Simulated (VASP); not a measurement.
Runs of VASP 6.6.1 on CrCuO2. The structure is that of space group R-3m (No. 166), or close to it. The cells are those of the table. 

```csv
cell,gap on the mesh (eV),pressure (GPa),largest force (eV/Å)
"a = 5.953 Å, angles 28.9°, 4 atoms",none,(b),0.26
"a = 5.286 Å, angles 28.9°, 4 atoms",none,123.2,2.32
"a = 5.831 Å, angles 28.9°, 4 atoms",none,0.6,0.52
"a = 5.705 Å, angles 28.9°, 4 atoms",none,(a),0.83
"a = 5.572 Å, angles 28.9°, 4 atoms",none,40.5,1.22
```

Alike in all rows: task single point; level PBEsol; potentials or basis VASP PAW PBE potentials, release 64 (Cr_pv, Cu, O); no spin polarisation; k mesh 11 × 11 × 11; cutoff (eV) 600; smearing fermi-dirac 0.08 eV.

Problem. Estimate the missing entries.

Solution. (a) 17.1; (b) -11.0.

Caveats: the PAW data sets were made with another functional, which shifts forces and pressure a little; an odd number of electrons without spin polarisation forces a metal; a magnetic or distorted state may lie lower; the run has no spin polarisation; semilocal functionals often make such compounds metallic where correlation or magnetic order opens a gap, which also shifts bond lengths; an empty level that is flat over the whole mesh can mark a ghost state of the potentials, or a narrow d or f band (at least some runs); the stress differs along the axes, from -16 to -0 GPa (at least some runs).

A gap of «none» marks levels without a gap at the run's occupations.

Timing: 5 timed runs behind this (PBEsol single point; inputs of 4 atoms) took 12 to 18 min of wall time each (median 16 min), on one MPI rank of Intel Xeon 8259CL. Launch command: `mpirun -np 1 vasp_std > vasp.out`. The machines were shared, so the times are rough.
